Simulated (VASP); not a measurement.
Wanted: the native input for a VASP 6.6.1 run.

```
Task                   : relaxation of cell and atoms
Functional             : PBE
Potentials or basis    : VASP PAW PBE potentials, release 64 (Zn, Cd, Se, S)
Cutoff                 : 600 eV
k mesh                 : 6 × 6 × 6
Occupations            : gaussian, width 0.02 eV
Spin                   : no spin polarisation
Dipole correction      : no
Further INCAR settings : ALGO = Normal; EDIFF = 1e-06; IBRION = 2; EDIFFG = -0.01; NSW = 100; ISIF = 3
```

The structure of ZnCd3Se2S2 lies in POSCAR:

```
ZnCd3Se2S2
1.0
    0.0000000000      4.2168232938      5.9305153553
    4.1875022754      0.0000000000      5.9305153553
    4.1875022754      4.2168232938      0.0000000000
Zn Cd Se S
1 3 2 2
Direct
    0.9921334638      0.9921334638      0.0078665362
    0.7567556629      0.7567556629      0.7432443371
    0.2567556629      0.2567556629      0.2432443371
    0.4952215897      0.4952215897      0.5047784103
    0.8827448248      0.3548667689      0.6451332311
    0.3548667689      0.8827448248      0.1172551752
    0.6446262190      0.1168958080      0.3553737810
    0.1168958080      0.6446262190      0.8831041920
```

These files were run (other wordings do the same):

INCAR

```
SYSTEM = ZnCd3Se2S2
PREC = Accurate ; ENCUT = 600
EDIFF = 1E-6 ; ISMEAR = 0
SIGMA = 0.02 ; LREAL = .FALSE.
LASPH = .TRUE. ; NELM = 80
ALGO = Normal ; ISIF = 3
LWAVE = .FALSE. ; LCHARG = .FALSE.
GGA = PE ; IBRION = 2
NSW = 100 ; EDIFFG = -0.01
KPAR = 4
```

KPOINTS

```
regular mesh
0
G
  6 6 6
  0 0 0
```

Potentials or basis: VASP PAW PBE potentials, release 64 (Zn, Cd, Se, S).

The run is started by

```console
$ cat potpaw_PBE.64/Zn/POTCAR potpaw_PBE.64/Cd/POTCAR potpaw_PBE.64/Se/POTCAR potpaw_PBE.64/S/POTCAR > POTCAR
$ mpirun -np 4 vasp_std > vasp.out
```

It gave:

- Relaxed volume: 26.29 Å³/atom
- Relaxed cell: a = 7.285 Å, b = 7.270 Å, c = 5.952 Å, α = 66.00°, β = 65.73°, γ = 48.27°
- Space group after relaxing (to 0.1 Å): Fmm2 (No. 42)
- Energy gained by relaxing: 0.2 meV/atom
- Ionic steps: 6
- Pressure after relaxing: 0.0 GPa
- Largest force after relaxing: 0.009 eV/Å
- Band gap on the k mesh: 0.80 eV

Wall time 12 min on 4 MPI ranks on Oxide Virtual Turin-like Processor (shared host), peak memory 0.8 GiB a rank.
